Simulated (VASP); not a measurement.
A run of VASP 6.6.1:

File POSCAR:

```
CaC2
1.0
   -2.0053167345      2.0053167345      3.2682739724
    2.0053167345     -2.0053167345      3.2682739724
    2.0053167345      2.0053167345     -3.2682739724
Ca C
1 2
Direct
    0.0000000000      0.0000000000      0.0000000000
    0.5971333564      0.5971333564      0.0000000000
    0.4028666436      0.4028666436      0.0000000000
```

INCAR.step1

```
PREC = Accurate
ENCUT = 600
ISMEAR = 0
SIGMA = 0.02
LREAL = False
LASPH = True
NELM = 100
GGA = PE
ALGO = Normal
EDIFF = 1E-4
LWAVE = True
LCHARG = False
```

INCAR.step2

```
PREC = Accurate
ENCUT = 600
EDIFF = 1E-7
ISMEAR = 0
SIGMA = 0.02
LREAL = False
LASPH = True
NELM = 100
ALGO = Normal
ISIF = 4
LWAVE = False
LCHARG = False
METAGGA = R2SCAN
LMIXTAU = True
IBRION = 2
NSW = 50
EDIFFG = -0.01
ISTART = 1
```

KPOINTS

```
Automatic mesh
0
Gamma
  10 10 10
```

Potentials or basis: VASP PAW PBE potentials, release 64 (Ca_sv, C).

The run is started by

```bash
$ cat potpaw_PBE.64/Ca_sv/POTCAR potpaw_PBE.64/C/POTCAR > POTCAR
$ cp INCAR.step1 INCAR
$ mpirun -np 1 vasp_std > vasp.out
$ cp INCAR.step2 INCAR
$ mpirun -np 1 vasp_std > vasp.out
```

Hardware: 1 thread of Intel Xeon 8259CL, with other jobs on the host.

Q: Estimate the wall time of this run.

A: Run time: 60 min on 1 thread of Intel Xeon 8259CL, with other jobs on the host, peak memory 0.29 GiB. Counts: k points 102, ion steps 9.
